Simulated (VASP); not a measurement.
# Tm2GeF2 (I-4m2) in VASP: single point with PBE

Aim: the single point of Tm2GeF2 with PBE.

Everything below comes from runs of VASP 6.6.1. Logs are shortened: lines on timing, memory, paths and dates and some standing lists are left out, and cuts for length are marked.

### Step 1. The cell of the first run

Symmetry: I-4m2, No. 119, tetragonal system. The conventional cell has a = 4.135 Å, b = 4.135 Å, c = 11.440 Å, α = 90.00°, β = 90.00°, γ = 90.00°. Within 3.0 Å of Tm (site symmetry -4m2) lie 2 F at 2.24 Å and 4 Ge at 2.92 Å. Within 2.9 Å of Tm (site symmetry -4m2) lie 4 F at 2.16 Å. Within 3.9 Å of Ge (site symmetry -4m2) lie 8 Tm at 2.92 to 3.53 Å and 10 F at 3.48 to 3.69 Å. Within 2.9 Å of F (site symmetry 2mm) lie 3 Tm at 2.16 to 2.24 Å.

### Step 2. Single point, PBE

File POSCAR:

```
Tm2GeF2
1.0
   -2.0674182010      2.0674182010      5.7198463742
    2.0674182010     -2.0674182010      5.7198463742
    2.0674182010      2.0674182010     -5.7198463742
Tm Ge F
2 1 2
Direct
    0.2500000000      0.7500000000      0.5000000000
    0.0000000000      0.0000000000      0.0000000000
    0.7500000000      0.2500000000      0.5000000000
    0.4462053756      0.9462053756      0.5000000000
    0.0537946244      0.5537946244      0.5000000000
```

File INCAR.step1:

```
SYSTEM = Tm2GeF2
ALGO = Normal
EDIFF = 1E-6
ENCUT = 520
GGA = PE
GGA_COMPAT = .False.
ISIF = 2
ISMEAR = 0
LASPH = .True.
LCHARG = .True.
LMAXMIX = 6
LORBIT = 11
LREAL = .False.
LWAVE = .False.
NBANDS = 31
NEDOS = 2001
NELM = 200
PREC = Accurate
SIGMA = 0.1
```

File KPOINTS.step1:

```
k-points
0
Gamma
  10 10 10
  0 0 0
```

File INCAR.step2:

```
SYSTEM = Tm2GeF2
ALGO = Normal
EDIFF = 1E-6
ENCUT = 520
GGA = PE
GGA_COMPAT = .False.
ICHARG = 11
ISIF = 2
ISMEAR = -5
LASPH = .True.
LCHARG = .False.
LMAXMIX = 6
LORBIT = 11
LREAL = .False.
LWAVE = .False.
NEDOS = 2001
NELM = 200
PREC = Accurate
SIGMA = 0.1
```

File KPOINTS.step2:

```
k-points
0
Gamma
  15 15 15
  0 0 0
```

Potentials or basis: VASP PAW PBE potentials, release 64 (Tm_3, Ge_d, F), 4f in core.

On the command line:

```console
$ cat potpaw_PBE.64/Tm_3/POTCAR potpaw_PBE.64/Ge_d/POTCAR potpaw_PBE.64/F/POTCAR > POTCAR
$ cp INCAR.step1 INCAR
$ cp KPOINTS.step1 KPOINTS
$ mpirun -np 1 vasp_std > vasp.out
$ cp INCAR.step2 INCAR
$ cp KPOINTS.step2 KPOINTS
$ mpirun -np 1 vasp_std > vasp.out
```

OUTCAR:

```text
SYSTEM = Tm2GeF2
   EDIFF = 1E-6
   ENCUT = 520
   GGA = PE
   ICHARG = 11
   ISIF = 2
   ISMEAR = -5
   LASPH = .True.
   LORBIT = 11
   LREAL = .False.
   NELM = 200
   PREC = Accurate

 ion  position               nearest neighbor table
   1  0.250  0.750  0.500-   4 2.24   5 2.24   3 2.92   3 2.92   3 2.92   3 2.92   2 3.53   2 3.53
                             2 3.53   2 3.53
   2  0.000  0.000  0.000-   5 2.16   4 2.16   5 2.16   4 2.16   1 3.53   1 3.53   1 3.53   1 3.53

   3  0.750  0.250  0.500-   1 2.92   1 2.92   1 2.92   1 2.92
   4  0.446  0.946  0.500-   2 2.16   2 2.16   1 2.24
   5  0.054  0.554  0.500-   2 2.16   2 2.16   1 2.24

  LATTYP: Found a body centered tetragonal cell.
 ALAT       =     4.1348364020
 C/A-ratio  =     2.7666615160

  Lattice vectors:

 A1 = (  -2.0674182010,   2.0674182010,   5.7198463742)
 A2 = (   2.0674182010,  -2.0674182010,   5.7198463742)
 A3 = (   2.0674182010,   2.0674182010,  -5.7198463742)

Analysis of symmetry for initial positions (statically):
=====================================================================
 Subroutine PRICEL returns:
 Original cell was already a primitive cell.

 Routine SETGRP: Setting up the symmetry group for a
 body centered tetragonal supercell.

 Subroutine GETGRP returns: Found  8 space group operations
 (whereof  8 operations were pure point group operations)
 out of a pool of 16 trial point group operations.

The static configuration has the point symmetry D_2d.

Analysis of symmetry for dynamics (positions and initial velocities):
=====================================================================
 Subroutine PRICEL returns:
 Original cell was already a primitive cell.

 Routine SETGRP: Setting up the symmetry group for a
 body centered tetragonal supercell.

 Subroutine GETGRP returns: Found  8 space group operations
 (whereof  8 operations were pure point group operations)
 out of a pool of 16 trial point group operations.

The dynamic configuration has the point symmetry D_2d.

 Subroutine INISYM returns: Found  8 space group operations
 (whereof  8 operations are pure point group operations),
 and found     1 'primitive' translations

----------------------------------------------------------------------------------------

                                     Primitive cell

  volume of cell :      97.7915

  direct lattice vectors                    reciprocal lattice vectors
    -2.067418201  2.067418201  5.719846374     0.000000000  0.241847537  0.087414935
     2.067418201 -2.067418201  5.719846374     0.241847537  0.000000000  0.087414935
     2.067418201  2.067418201 -5.719846374     0.241847537  0.241847537  0.000000000

  length of vectors
     6.423790048  6.423790048  6.423790048     0.257160654  0.257160654  0.342024067

  position of ions in fractional coordinates (direct lattice)
     0.250000000  0.750000000  0.500000000
     0.000000000  0.000000000  0.000000000
     0.750000000  0.250000000  0.500000000
     0.446205376  0.946205376  0.500000000
     0.053794624  0.553794624  0.500000000

  ion indices of the primitive-cell ions
   primitive index   ion index
                 1           1
                 2           2
                 3           3
                 4           4
                 5           5

----------------------------------------------------------------------------------------

 KPOINTS: k-points

Automatic generation of k-mesh.
 Grid dimensions read from file:
 generate k-points for:   15   15   15

 Generating k-lattice:

  Cartesian coordinates                     Fractional coordinates (reciprocal lattice)
     0.000000000  0.016123169  0.005827662     0.066666667  0.000000000  0.000000000
     0.016123169  0.000000000  0.005827662     0.000000000  0.066666667  0.000000000
     0.016123169  0.016123169  0.000000000     0.000000000  0.000000000  0.066666667

  Length of vectors
     0.017144044  0.017144044  0.022801604

  Shift w.r.t. Gamma in fractional coordinates (k-lattice)
     0.000000000  0.000000000  0.000000000

 TETIRR: Found   4311 inequivalent tetrahedra from    20250

 Subroutine IBZKPT returns following result:
 ===========================================

 Found    288 irreducible k-points:

 Following reciprocal coordinates:
            Coordinates               Weight
  0.000000  0.000000  0.000000      1.000000
  0.066667  0.000000  0.000000      8.000000
  0.133333  0.000000  0.000000      8.000000
  0.200000  0.000000 -0.000000      8.000000
  0.266667  0.000000  0.000000      8.000000
  0.333333 -0.000000  0.000000      8.000000
[... 16 lines left out ...]
  0.133333  0.133333  0.000000      8.000000
  0.200000  0.133333 -0.000000     16.000000
 [... further k-points ...]
   k-points           NKPTS =    288   k-points in BZ     NKDIM =    288   number of bands    NBANDS=     27
   number of dos      NEDOS =   2001   number of ions     NIONS =      5
   total plane-waves  NPLWV = 110592
   dimension x,y,z NGX =    48 NGY =   48 NGZ =   48
   dimension x,y,z NGXF=    96 NGYF=   96 NGZF=   96
   ions per type =               2   1   2
   NGX,Y,Z   is equivalent  to a cutoff of  12.42, 12.42, 12.42 a.u.
   NGXF,Y,Z  is equivalent  to a cutoff of  24.84, 24.84, 24.84 a.u.
 SYSTEM =  Tm2GeF2
   PREC   = accura    normal or accurate (medium, high low for compatibility)
   ISTART =      0    job   : 0-new  1-cont  2-samecut
   ICHARG =     11    charge: 1-file 2-atom 10-const
   ISPIN  =      1    spin polarized calculation?
   LNONCOLLINEAR =      F non collinear calculations
   LSORBIT =      F    spin-orbit coupling
   LASPH  =      T    aspherical Exc in radial PAW
   ENCUT  =  520.0 eV  38.22 Ry    6.18 a.u.  11.94 11.94 11.94*2*pi/ulx,y,z
   NELM   =    200;   NELMIN=  2; NELMDL=  0     # of ELM steps
   EDIFF  = 0.1E-05   stopping-criterion for ELM
   LREAL  =      F    real-space projection
[... 7 lines left out ...]
   TEBEG  =    0.0;   TEEND  =   0.0 temperature during run
   PSTRESS=    0.0 pullay stress
   NELECT =      46.0000    total number of electrons
   NUPDOWN=      -1.0000    fix difference up-down
   EMIN   =  10.00;   EMAX   =-10.00  energy-range for DOS
   EFERMI =   0.00;   METHOD = LEGACY
   ISMEAR =    -5;   SIGMA  =   0.10  broadening in eV -4-tet -1-fermi 0-gaus
   EFERMI_NEDOS =   21; number of points for ismear=-14 and -15
   IALGO  =     38    algorithm
   IMIX   =      4    mixing-type and parameters
     AMIX     =   0.40;   BMIX     =  1.00
     AMIX_MAG =   1.60;   BMIX_MAG =  1.00
  volume/ion in A,a.u.               =      19.56       131.99
  Fermi-wavevector in a.u.,A,eV,Ry     =   1.273192  2.405983 22.055273  1.621017
  Thomas-Fermi vector in A             =   2.406029
   LORBIT       =     11    0 simple, 1 ext, 2 COOP (PROOUT), +10 PAW based schemes
   GGA     = PE    functional components
   LHFCALC =     F    Hartree Fock is set to
   AEXX    =    0.0000 exact exchange contribution
   IVDW    =     0    specifies the selected vdW correction
   LEPSILON=     F    determine dielectric tensor
   LRPA    =     F    only Hartree local field effects (RPA)
 non-spin polarized calculation
 Fermi weights with tetrahedron method with Bloechl corrections
  energy-cutoff  :      520.00
  volume of cell :       97.79
 maximum number of plane-waves:      2656

 number of electron      45.9999994 magnetization

 Free energy of the ion-electron system (eV)
  ---------------------------------------------------
  ext. energy  EPLUGINS =         0.00000000
  ---------------------------------------------------
  free energy    TOTEN  =       -29.25859959 eV

  energy without entropy =      -29.25859959  energy(sigma->0) =      -29.25859959

 E-fermi :   4.5226     XC(G=0):  -9.9097

 val. band max:        4.5789749510   @ k =  -0.1333  -0.2000   0.1333
 cond. band min:       4.5007831440   @ k =  -0.3333   0.3333   0.0000
 fundamental gap:     -0.0781918069
 Fermi energy:         4.5225555763

 k-point     1 :       0.0000    0.0000    0.0000
  band No.  band energies     occupation
      1     -24.1488      2.00000
      2     -23.2624      2.00000
      3     -23.2624      2.00000
      4     -23.2054      2.00000
      5     -22.5284      2.00000
      6     -21.4831      2.00000
[... 19 lines left out ...]
     26       5.8336      0.00000
     27       6.4643      0.00000

 k-point     2 :       0.0667    0.0000    0.0000
  band No.  band energies     occupation
      1     -24.1795      2.00000
      2     -23.4755      2.00000
      3     -23.2621      2.00000
      4     -22.9725      2.00000
      5     -22.5129      2.00000
      6     -21.4861      2.00000
[... 19 lines left out ...]
     26       5.9556      0.00000
     27       6.2580      0.00000

 k-point     3 :       0.1333    0.0000    0.0000
  band No.  band energies     occupation
      1     -24.2776      2.00000
      2     -23.6461      2.00000
      3     -23.2613      2.00000
      4     -22.7695      2.00000
      5     -22.4378      2.00000
      6     -21.4945      2.00000
[... 19 lines left out ...]
     26       6.0830      0.00000
     27       6.1771      0.00000

 k-point     4 :       0.2000    0.0000   -0.0000
  band No.  band energies     occupation
      1     -24.4320      2.00000
      2     -23.7366      2.00000
      3     -23.2600      2.00000
      4     -22.6860      2.00000
      5     -22.2718      2.00000
      6     -21.5068      2.00000
[... 19 lines left out ...]
     26       6.1283      0.00000
     27       6.4642      0.00000
[... 516 lines left out ...]
      4     -22.8571      2.00000
      5     -22.5108      2.00000
      6     -21.4882      2.00000
[... 19 lines left out ...]
     26       5.9822      0.00000
     27       6.1695      0.00000

 k-point    23 :       0.1333    0.1333    0.0000
  band No.  band energies     occupation
      1     -24.3313      2.00000
      2     -23.9356      2.00000
      3     -23.1595      2.00000
      4     -22.6319      2.00000
      5     -22.3086      2.00000
      6     -21.5007      2.00000
[... 19 lines left out ...]
     26       6.1081      0.00000
     27       6.3412      0.00000

 k-point    24 :       0.2000    0.1333   -0.0000
  band No.  band energies     occupation
      1     -24.4439      2.00000
      2     -24.0521      2.00000
      3     -23.1318      2.00000
      4     -22.5806      2.00000
      5     -22.1443      2.00000
      6     -21.5099      2.00000
[... 19 lines left out ...]
     26       6.2353      0.00000
     27       6.5050      0.00000

 [... further k-points ...]
[... 5 lines left out ...]
  --------------------------------------------------------------------------------------
  -------------------------------------------------------------------------------------
  Total        0.7683676      0.7683676      0.6614892      0.0000000      0.0000000      0.0000000
  in kB       12.5886341     12.5886341     10.8375800      0.0000000      0.0000000      0.0000000
  external PRESSURE =      12.0049494 kB  Pullay stress =       0.0000000 kB

 VOLUME and BASIS-vectors are now :
 -----------------------------------------------------------------------------
  energy-cutoff  :      520.00
  volume of cell :       97.79
      direct lattice vectors                 reciprocal lattice vectors
    -2.067418201  2.067418201  5.719846374     0.000000000  0.241847537  0.087414935
     2.067418201 -2.067418201  5.719846374     0.241847537  0.000000000  0.087414935
     2.067418201  2.067418201 -5.719846374     0.241847537  0.241847537  0.000000000

 POSITION                                       TOTAL-FORCE (eV/Angst)
 -----------------------------------------------------------------------------------
      2.06742      0.00000      2.85992        -0.000000      0.000000     -0.000000
      0.00000      0.00000      0.00000        -0.000000      0.000000     -0.000000
      0.00000      2.06742      2.85992        -0.000000      0.000000      0.000000
      2.06742     -0.00000      5.10445         0.000000     -0.000000     -0.017237
      2.06742      0.00000      0.61539         0.000000     -0.000000      0.017237
 -----------------------------------------------------------------------------------
    total drift:                               -0.000000      0.000000      0.000000

  FREE ENERGIE OF THE ION-ELECTRON SYSTEM (eV)
  ---------------------------------------------------
  free  energy   TOTEN  =       -29.2585995940 eV

  energy  without entropy=      -29.2585995940  energy(sigma->0) =      -29.25859959

 total charge

# of ion       s       p       d       tot
------------------------------------------
    1        0.396   6.794   1.184   8.374
    2        0.380   6.858   1.141   8.379
    3        1.130   1.271   9.966  12.367
    4        1.741   4.407   0.000   6.148
    5        1.741   4.407   0.000   6.148
--------------------------------------------------
tot          5.388  23.737  12.290  41.415
```

Run time: 9.6 min. Hardware: 1 thread of Intel Xeon 6975P-C (Granite Rapids), shared host; peak memory 0.87 GiB.

Results:

| Item | Value |
| --- | --- |
| Valence electrons inside the program's atomic spheres | Tm 8.37, 8.38; Ge 12.37; F 6.15 |

Caveat: spin-orbit coupling is left out, which moves the levels of the heavy elements; the 4f electrons are frozen in the core, so they carry no moment and show no levels; the run has no spin polarisation.
